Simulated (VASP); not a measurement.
BN: single point with PBE+D3(BJ)

The system is BN.

```
B N
1.0
     2.50413    0.00000    0.00000
    -1.25207    2.16864    0.00000
     0.00000    0.00000    6.42891
B N
2 2
Direct
  0.33333 0.66667 0.25000
  0.66667 0.33333 0.75000
  0.33333 0.66667 0.75000
  0.66667 0.33333 0.25000
```

```
Program             : VASP 6.6.1
Task                : single point
Functional          : PBE
Dispersion          : D3(BJ)
Potentials or basis : VASP PAW PBE potentials, release 64 (B, N)
Cutoff              : 600 eV
k mesh              : 12 × 12 × 4
Occupations         : gaussian, width 0.02 eV
Spin                : no spin polarisation
```

```
Pressure                   : 0.9 GPa
Band gap on the k mesh     : 4.20 eV (least direct gap 4.58 eV)
Dispersion energy per atom : -0.147 eV
```

Stress tensor (GPa, compression positive):
```
0.95 0.00 0.00
0.00 0.95 0.00
0.00 0.00 0.73
```

Levels at points of the mesh, in eV from the valence-band top:
| k point | band 5 | band 6 | band 7 | band 8 | band 9 | band 10 | band 11 | band 12 |
| --- | --- | --- | --- | --- | --- | --- | --- | --- |
| (0.00, 0.00, 0.00) | -1.36 | -1.36 | -1.31 | -1.31 | 5.45 | 10.66 | 11.50 | 11.50 |
| (0.50, 0.00, 0.00) | -4.18 | -4.09 | -1.58 | -0.38 | 4.20 | 5.77 | 9.54 | 9.89 |
| (0.00, 0.00, 0.50) | -1.34 | -1.34 | -1.34 | -1.34 | 7.99 | 7.99 | 11.58 | 11.58 |
| (0.50, 0.00, 0.50) | -4.14 | -4.14 | -0.95 | -0.95 | 4.70 | 4.70 | 9.91 | 9.91 |

Run time: 21 s on 1 thread of Intel Xeon 8481C, with other jobs on the host, peak memory 0.18 GiB.

A k mesh can miss the band edges.
